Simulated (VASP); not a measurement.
Runs of VASP 6.6.1 on Sc. The structure is that of space group P4/nmm (No. 129), or close to it. The cells are those of the table. 

```tsv
cell	gap on the mesh (eV)	pressure (GPa)	largest force (eV/Å)
a = 4.853, b = 4.853, c = 3.263 Å, 4 atoms	none	(a)	0.97
a = 4.600, b = 4.600, c = 3.093 Å, 4 atoms	none	(b)	0.57
a = 4.533, b = 4.533, c = 3.047 Å, 4 atoms	none	37.1	0.43
a = 4.730, b = 4.730, c = 3.180 Å, 4 atoms	none	20.6	0.80
a = 4.912, b = 4.912, c = 3.302 Å, 4 atoms	none	9.9	1.04
```

Alike in all rows: task single point; level PBEsol; potentials or basis VASP PAW PBE potentials, release 64 (Sc_sv); no spin polarisation; k mesh 5 × 5 × 7; cutoff (eV) 500; smearing gaussian 0.1 eV.

Q: Fill in the values left out.

A: (a) 13.0; (b) 30.8.

Caveats: the PAW data sets were made with another functional, which shifts forces and pressure a little; the stress differs along the axes, from 9 to 15 GPa (at least some runs); the stress differs along the axes, from 26 to 33 GPa (at least some runs); the stress differs along the axes, from 32 to 40 GPa (at least some runs); the stress differs along the axes, from 16 to 23 GPa (at least some runs); the stress differs along the axes, from 6 to 12 GPa (at least some runs).

A gap of «none» marks levels without a gap at the run's occupations.

Cost: 5 timed runs behind this (PBEsol single point; inputs of 4 atoms) needed 20 to 80 s of wall time each (median 50 s), on one MPI rank of Intel Xeon (Emerald Rapids) or Intel Xeon 8481C. Launch command: `mpirun -np 1 vasp_std > vasp.out`. The hosts were shared with other jobs, which can slow a run.
